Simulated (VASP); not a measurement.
A run of VASP 6.6.1 is set up as follows.

The input INCAR:

```
ALGO = Normal
EDIFF = 1E-6
ENCUT = 520
GGA = PE
GGA_COMPAT = False
ISIF = 2
ISMEAR = 1
LASPH = True
LCHARG = False
LREAL = False
LWAVE = False
NBANDS = 24
NELM = 120
PREC = Accurate
SIGMA = 0.15
```

File KPOINTS:

```
k-points
0
Gamma
  5 5 3
```

POSCAR

```
GaTeO2
1.0
    3.5149910000     -0.0052040000      0.0074120000
   -1.7620020000      3.0564570000      0.0012510000
   -1.7467200000      1.0300340000      5.8244000000
O Ga Te
2 1 1
Direct
    0.1890853662      0.7461667072      0.6851390778
    0.7591982224      0.1882051918      0.2795313471
    0.5034719685      0.4277134686      0.5036797260
    0.0113947947      0.0018761298      0.0668366175
```

Potentials or basis: VASP PAW PBE potentials, release 64 (O, Ga_d, Te).

Launch:

```console
$ cat potpaw_PBE.64/O/POTCAR potpaw_PBE.64/Ga_d/POTCAR potpaw_PBE.64/Te/POTCAR > POTCAR
$ mpirun -np 1 vasp_std > vasp.out
```

(1) What does it give for the largest force?

(2) Estimate the pressure.

(3) Predict the band gap on the k mesh.

## Answers

(1) 1.738 eV/Å.

(2) -3.8 GPa.

(3) zero (an odd number of electrons rules out a gap without spin polarisation).

Caveat: the k points lie up to 0.42 Å⁻¹ apart, too coarse for converged energies and pressures of a metal; spin-orbit coupling is left out, which moves the levels of the heavy elements; an odd number of electrons without spin polarisation forces a metal; a magnetic or distorted state may lie lower.

The PBE single point behind this (4 atoms in its input) took 91 s (wall time) on one MPI rank of Intel Xeon (Emerald Rapids). The host was shared with other jobs, which can slow a run.
